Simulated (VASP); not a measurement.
# Mo7S10 (P1) in VASP: single point with PBE+D3(BJ)

Aim: the single point of Mo7S10 with PBE+D3(BJ).

All numbers are computed with VASP 6.6.1; they aren't measurements. Logs are shortened: lines on timing, memory, paths and dates and some standing lists are left out, and cuts for length are marked.

## Step 1: The cell of the first run

The typed cell holds 17 atoms: a = 7.822 Å, b = 7.329 Å, c = 7.995 Å, α = 58.36°, β = 61.27°, γ = 63.98°.

## Step 2: Single point, PBE+D3(BJ) (atoms taken out)

Input file INCAR:

```
SYSTEM = Mo7S10
ALGO = Fast ; EDIFF = 1E-6
ENCUT = 520 ; GGA = PE
ISIF = 2 ; ISMEAR = 0
IVDW = 12 ; KPAR = 4
LASPH = .True. ; LCHARG = .True.
LREAL = Auto ; LVHAR = .True.
LWAVE = .False. ; NBANDS = 93
NELM = 80 ; PREC = Accurate
SIGMA = 0.1
```

Input file KPOINTS:

```
k-points
0
Gamma
  5 5 5
  0 0 0
```

Input file POSCAR:

```
Mo7S10
1.0
    1.2617750000      4.5709030000     -6.2208780000
    2.4559470000     -3.3746350000     -6.0245500000
   -4.6179290000     -0.9383970000     -6.4581690000
Mo S
7 10
Direct
    0.3700737249      0.8915913851      0.7116015867
    0.6444133794      0.4447036193      0.8878679355
    0.1371115476      0.3100565900      0.5605990834
    0.8398596532      0.6933258683      0.4786492482
    0.2539606525      0.5984438599      0.1433554722
    0.5951334662      0.1175265132      0.3127828499
    0.9754064402      0.0780332534      0.9671297355
    0.6512252755      0.0788202395      0.0053125310
    0.3242370123      0.5134098810      0.8726696565
    0.0570810691      0.9736688933      0.6928437745
    0.5360991850      0.7664032804      0.4379377938
    0.9706101910      0.4519109062      0.3149368264
    0.4488200131      0.2326408622      0.5921981591
    0.9066566080      0.0458916381      0.3232552545
    0.5750603514      0.5170463351      0.1624444862
    0.2932436888      0.9474272770      0.0188309305
    0.9729705158      0.4983564309      0.7817589578
```

Potentials or basis: VASP PAW PBE potentials, release 64 (Mo_sv, S).

The run is started by

```console
> cat potpaw_PBE.64/Mo_sv/POTCAR potpaw_PBE.64/S/POTCAR > POTCAR
> mpirun -np 4 vasp_std > vasp.out
```

OUTCAR:

```text
SYSTEM = Mo7S10
   EDIFF = 1E-6
   ENCUT = 520
   GGA = PE
   ISIF = 2
   ISMEAR = 0
   IVDW = 12
   LASPH = .True.
   LREAL = Auto
   NELM = 80
   PREC = Accurate
 IVDW          = 12

 ion  position               nearest neighbor table
   1  0.370  0.892  0.712-  10 2.31  11 2.38  13 2.41  16 2.45   9 2.48   3 2.74   6 2.76   5 2.88
                             7 2.96   2 3.04   4 3.26
   2  0.644  0.445  0.888-  15 2.28   8 2.31   9 2.38  17 2.43   4 2.78   7 2.83   5 2.86   6 2.91
                             1 3.04
   3  0.137  0.310  0.561-  17 2.35  13 2.36  10 2.36  12 2.40   7 2.68   1 2.74   4 2.74   5 2.79
                             6 3.23
   4  0.840  0.693  0.479-  12 2.33  11 2.34  14 2.38  17 2.55   3 2.74   2 2.78   6 2.83   5 3.13
                             1 3.26   7 3.49
   5  0.254  0.598  0.143-   9 2.31  16 2.31  12 2.36  15 2.38   3 2.79   2 2.86   1 2.88   4 3.13
                             7 3.18   6 3.40
   6  0.595  0.118  0.313-  14 2.29  13 2.38  11 2.39   8 2.43  15 2.48   1 2.76   4 2.83   2 2.91
                             7 2.96   3 3.23   5 3.40
   7  0.975  0.078  0.967-  16 2.40   8 2.40  10 2.41  14 2.53  17 2.62   3 2.68   2 2.83   1 2.96
                             6 2.96   5 3.18   4 3.49
   8  0.651  0.079  0.005-   2 2.31   7 2.40   6 2.43
   9  0.324  0.513  0.873-   5 2.31   2 2.38   1 2.48
  10  0.057  0.974  0.693-   1 2.31   3 2.36   7 2.41
  11  0.536  0.766  0.438-   4 2.34   1 2.38   6 2.39
  12  0.971  0.452  0.315-   4 2.33   5 2.36   3 2.40
  13  0.449  0.233  0.592-   3 2.36   6 2.38   1 2.41
  14  0.907  0.046  0.323-   6 2.29   4 2.38   7 2.53
  15  0.575  0.517  0.162-   2 2.28   5 2.38   6 2.48
  16  0.293  0.947  0.019-   5 2.31   7 2.40   1 2.45
  17  0.973  0.498  0.782-   3 2.35   2 2.43   4 2.55   7 2.62

  LATTYP: Found a triclinic cell.
 ALAT       =    19.9764889058
 B/A-ratio  =     0.5190989924
 C/A-ratio  =     0.8920553787
 COS(alpha) =     0.0102821128
 COS(beta)  =     0.6326291726
 COS(gamma) =     0.7757002354

  Lattice vectors:

 A1 = (  -4.9794970000,  -5.7671710000,  18.4663060000)
 A2 = (  -8.3356510000,  -2.1346650000,   5.7872590000)
 A3 = (  10.4300300000,  -6.0687440000,  13.1126660000)

Analysis of symmetry for initial positions (statically):
=====================================================================
 Subroutine PRICEL returns:
 Original cell was already a primitive cell.

 Routine SETGRP: Setting up the symmetry group for a
 triclinic supercell.

 Subroutine GETGRP returns: Found  1 space group operations
 (whereof  1 operations were pure point group operations)
 out of a pool of  2 trial point group operations.

The static configuration has the point symmetry C_1 .

[... 153 lines left out ...]
   NELECT =     158.0000    total number of electrons
   NUPDOWN=      -1.0000    fix difference up-down
   EMIN   =  10.00;   EMAX   =-10.00  energy-range for DOS
   EFERMI =   0.00;   METHOD = LEGACY
   ISMEAR =     0;   SIGMA  =   0.10  broadening in eV -4-tet -1-fermi 0-gaus
   EFERMI_NEDOS =   21; number of points for ismear=-14 and -15
   IALGO  =     68    algorithm
   IMIX   =      4    mixing-type and parameters
     AMIX     =   0.40;   BMIX     =  1.00
     AMIX_MAG =   1.60;   BMIX_MAG =  1.00
  volume/ion in A,a.u.               =      19.49       131.52
  Fermi-wavevector in a.u.,A,eV,Ry     =   1.279030  2.417017 22.258028  1.635919
  Thomas-Fermi vector in A             =   2.411539
   LORBIT       =      0    0 simple, 1 ext, 2 COOP (PROOUT), +10 PAW based schemes
   GGA     = PE    functional components
   LHFCALC =     F    Hartree Fock is set to
   AEXX    =    0.0000 exact exchange contribution
   IVDW    =    12    specifies the selected vdW correction
   LEPSILON=     F    determine dielectric tensor
   LRPA    =     F    only Hartree local field effects (RPA)
 non-spin polarized calculation
 RMM-DIIS sequential band-by-band and
 Gauss-broadening in eV      SIGMA  =   0.10
  energy-cutoff  :      520.00
  volume of cell :      331.31
 maximum number of plane-waves:      8951
 NGX is ok and might be reduce to    60
   NGX = 29   NGY = 27   NGZ = 29

 number of electron     158.0000000 magnetization

 Free energy of the ion-electron system (eV)
  ---------------------------------------------------
  ext. energy  EPLUGINS =         0.00000000
  ---------------------------------------------------
  free energy    TOTEN  =      -126.70818186 eV

  energy without entropy =     -126.69740031  energy(sigma->0) =     -126.70279108

 E-fermi :   6.7982     XC(G=0): -10.3888

 val. band max:        6.7541921837   @ k =   0.2000   0.0000   0.0000
 cond. band min:       6.8204490227   @ k =   0.2000   0.2000   0.2000
 fundamental gap:      0.0662568390
 Fermi energy:         6.7981911442

 k-point     1 :       0.0000    0.0000    0.0000
  band No.  band energies     occupation
      1     -54.4851      2.00000
      2     -54.4165      2.00000
      3     -54.3556      2.00000
      4     -54.2614      2.00000
      5     -54.2277      2.00000
      6     -54.1979      2.00000
[... 2245 lines left out ...]
     90       9.0093      0.00000
     91       9.1576      0.00000

 [... further k-points ...]

 [bands above 91 left out]

------------------------ aborting loop because EDIFF is reached ----------------------------------------

 Edisp (eV)   -6.85618

 E8    (eV) :    -2.8211

  FORCE on cell =-STRESS in cart. coord.  units (eV):
  Direction    XX          YY          ZZ          XY          YZ          ZX
  --------------------------------------------------------------------------------------
  -------------------------------------------------------------------------------------
  Total      -0.04900    -0.05869    -0.21923     0.37431    -0.04193    -0.10158
  in kB      -0.23694    -0.28380    -1.06017     1.81012    -0.20276    -0.49124
  external pressure =       -0.53 kB  Pullay stress =        0.00 kB

 VOLUME and BASIS-vectors are now :
 -----------------------------------------------------------------------------
  energy-cutoff  :      520.00
  volume of cell :      331.31
      direct lattice vectors                 reciprocal lattice vectors
     1.261775000  4.570903000 -6.220878000     0.048716853  0.131844570 -0.053992628
     2.455947000 -3.374635000 -6.024550000     0.106718664 -0.111303484 -0.060136605
    -4.617929000 -0.938397000 -6.458169000    -0.146480145 -0.023169970 -0.046734990

 POSITION                                       TOTAL-FORCE (eV/Angst)
 -----------------------------------------------------------------------------------
     -0.62947     -1.98499    -12.26926        -0.090954     -0.086389      0.038770
     -2.19484      0.61167    -12.42196        -0.044727     -0.083191      0.011148
     -1.65432     -0.94567     -6.34135        -0.086841      0.046080      0.035384
      0.55212      1.05003    -12.49284         0.034305      0.021712     -0.005629
      1.12818     -0.99322     -6.11103         0.060307      0.067876      0.008262
     -0.40485      2.03017     -6.43030         0.134928     -0.044206     -0.016801
[... 9 lines left out ...]
      2.60988     -1.87450     -7.65367        -0.002282      0.032801     -0.043106
     -1.15850      2.03198    -14.10384         0.018694      0.044195      0.025639
 -----------------------------------------------------------------------------------
    total drift:                                0.000289     -0.000867      0.000068

  FREE ENERGIE OF THE ION-ELECTRON SYSTEM (eV)
  ---------------------------------------------------
  free  energy   TOTEN  =      -133.5643657415 eV

  energy  without entropy=     -133.5535841889  energy(sigma->0) =     -133.55897497
```

OSZICAR:

```text
N       E                     dE             d eps       ncg     rms          rms(c)
DAV:   1     0.159417545731E+04    0.15942E+04   -0.88959E+04 12846   0.162E+03
DAV:   2    -0.273115340999E+02   -0.16215E+04   -0.15807E+04 13888   0.436E+02
DAV:   3    -0.130355732060E+03   -0.10304E+03   -0.10024E+03 15279   0.947E+01
[... 12 lines left out ...]
RMM:  16    -0.126708175056E+03   -0.33287E-06   -0.18646E-04 15998   0.300E-02    0.392E-02
RMM:  17    -0.126708178331E+03   -0.32748E-05   -0.91707E-05 15855   0.185E-02    0.194E-02
RMM:  18    -0.126708180446E+03   -0.21152E-05   -0.21297E-05 12251   0.109E-02    0.411E-03
RMM:  19    -0.126708181721E+03   -0.12753E-05   -0.10066E-05 11394   0.529E-03    0.410E-03
RMM:  20    -0.126708181861E+03   -0.13923E-06   -0.23008E-06  9173   0.270E-03
   1 F= -.13356437E+03 E0= -.13355897E+03  d E =-.107816E-01
```

Wall time 37 min (4 MPI ranks of Oxide Virtual Turin-like, shared host); peak memory 1.2 GiB.

What came out:

* Free energy: -133.5644 eV
* Pressure: -0.1 GPa
* Largest force: 0.143 eV/Å
* Band gap on the k mesh: zero (bands 79 and 80 overlap by 0.12 eV)
* Dispersion energy per atom: -0.403 eV

Forces in eV/Å, atoms in the order of the input:
```
Mo  -0.091 -0.086  0.039
Mo  -0.045 -0.083  0.011
Mo  -0.087  0.046  0.035
Mo   0.034  0.022 -0.006
Mo   0.060  0.068  0.008
Mo   0.135 -0.044 -0.017
Mo  -0.078 -0.065  0.038
S   -0.025  0.000  0.009
S   -0.007  0.031 -0.067
S    0.026  0.017 -0.027
S   -0.026  0.011  0.004
S    0.014 -0.007  0.004
S    0.047  0.030  0.044
S   -0.019 -0.017 -0.011
S    0.045  0.002 -0.047
S   -0.002  0.033 -0.043
S    0.019  0.044  0.026
```

Stress tensor (GPa, compression positive):
```
-0.02  0.18 -0.05
 0.18 -0.03 -0.02
-0.05 -0.02 -0.11
```

Caveat: the cell differs from its parent crystal (atoms taken out).

The gap in the log of VASP goes by the Fermi energy; the results here count the filled bands.